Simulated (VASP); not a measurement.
Set up this calculation in VASP 6.6.1, as the native input.

```yaml
Task: relaxation of cell and atoms
Functional: PBE
Potentials_or_basis: VASP PAW PBE potentials, release 64 (Mg, Zr_sv, O)
Cutoff: 600 eV
k_mesh: 12 × 12 × 4
Occupations: gaussian, width 0.1 eV
Spin: no spin polarisation
Dipole_correction: no
Further_INCAR_settings: ALGO = Normal; EDIFF = 1e-07; IBRION = 2; EDIFFG = -0.001; NSW = 80; ISIF = 3
```

The structure of MgZr2O3 lies in POSCAR:

```
MgZr2O3
1.0
    2.9996116174      0.0000000000      0.0000000000
   -1.4998058087      2.5977398621      0.0000000000
    0.0000000000      0.0000000000      8.6975369690
Mg Zr O
1 2 3
Direct
    0.0000000000      0.0000000000      0.5000000000
    0.3333333333      0.6666666667      0.1789161874
    0.6666666667      0.3333333333      0.8210838126
    0.3333333333      0.6666666667      0.6369245374
    0.6666666667      0.3333333333      0.3630754626
    0.0000000000      0.0000000000      0.0000000000
```

One way to write it, as run:

INCAR

```
PREC = Accurate
ENCUT = 600
EDIFF = 1E-7
ISMEAR = 0
SIGMA = 0.1
LREAL = F
LASPH = T
NELM = 120
ALGO = Normal
ISIF = 3
LWAVE = F
LCHARG = F
GGA = PE
IBRION = 2
NSW = 80
EDIFFG = -0.001
GGA_COMPAT = F
NELMIN = 4
```

KPOINTS

```
Automatic mesh
0
Gamma
  12 12 4
```

Potentials or basis: VASP PAW PBE potentials, release 64 (Mg, Zr_sv, O).

The run is started by

```bash
$ cat potpaw_PBE.64/Mg/POTCAR potpaw_PBE.64/Zr_sv/POTCAR potpaw_PBE.64/O/POTCAR > POTCAR
$ mpirun -np 1 vasp_std > vasp.out
```

It gave:

- Relaxed volume: 11.28 Å³/atom
- Relaxed cell: a = 2.998 Å, b = 2.998 Å, c = 8.694 Å, α = 90.00°, β = 90.00°, γ = 120.00°
- Space group after relaxing (to 0.1 Å): P-3m1 (No. 164)
- Energy gained by relaxing: 0.0 meV/atom
- Ionic steps: 8
- Pressure after relaxing: 0.0 GPa
- Band gap on the k mesh: zero (bands 22 and 23 overlap by 0.77 eV)

It took 14 min on 1 thread of Oxide Virtual Turin-like Processor, with other jobs on the host, peak memory 0.27 GiB.
